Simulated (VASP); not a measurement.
**GaNi: elastic constants with PBEsol**

GaNi:

```
Ga Ni
1.0
     2.80604    0.00000    0.00000
     0.00000    2.80604    0.00000
     0.00000    0.00000    2.80604
Ga Ni
1 1
Direct
  0.00000 0.00000 0.00000
  0.50000 0.50000 0.50000
```

```yaml
Program: VASP 6.6.1
Task: elastic constants
Functional: PBEsol
Potentials_or_basis: VASP PAW PBE potentials, release 64 (Ga_d, Ni)
Cutoff: 600 eV
k_mesh: 14 × 14 × 14
Occupations: fermi-dirac, width 0.15 eV
Spin: no spin polarisation
Dipole_correction: no
Ions_in_elastic_constants: relaxed
Further_INCAR_settings: ALGO = Normal; EDIFF = 1e-08; IBRION = 6; POTIM = 0.015; NSW = 1; ISIF = 3
```

```yaml
Elastic_constants_C11_C12_C44: 273, 230, 129 GPa
Voigt_bulk_modulus: 244 GPa
Highest_phonon_frequency_at_Γ: 252 cm⁻¹
```

Phonon frequencies in cm⁻¹ (negative: imaginary):
| q point | frequencies |
| --- | --- |
| (0.000, 0.000, 0.000) | 0 0 0 252 252 252 |

Elastic tensor in Voigt notation (GPa, in the Cartesian axes of the cell as first typed):
```
273 230 230   0   0   0
230 273 230   0   0   0
230 230 273   0   0   0
  0   0   0 129   0   0
  0   0   0   0 129   0
  0   0   0   0   0 129
```

Clamped-ion elastic tensor (GPa):
```
273 230 230   0   0   0
230 273 230   0   0   0
230 230 273   0   0   0
  0   0   0 129   0   0
  0   0   0   0 129   0
  0   0   0   0   0 129
```

Wall time 25 min on 1 thread of Intel(R) Xeon(R) Platinum 8259CL CPU @ 2.50GHz (Skylake/Cascade Lake) (shared host), peak memory 0.66 GiB.

On the elastic constants: the cell is under a pressure of 15.2 GPa, the mean of the first three numbers on OUTCAR's first "in kB" line. By convention, VASP's IBRION = 6 tables give the curvature of the energy in logarithmic strain, while the moduli and stability follow from the slopes of stress against strain. In a stressed cell the two differ by the pressure in the nine constants of the upper-left block (C11, C12, …, C33). So 15.2 GPa was added to those nine, and the others, such as C44, are unchanged. That makes C11 273 GPa in place of 258, and the Voigt bulk modulus 244 GPa in place of 229.

Caveat: the cell is under stress, which shifts elastic constants; the PAW data sets were made with another functional, which shifts forces and pressure a little. Spin polarisation is off, so any magnetic state and its effect on volume and gap are missing.
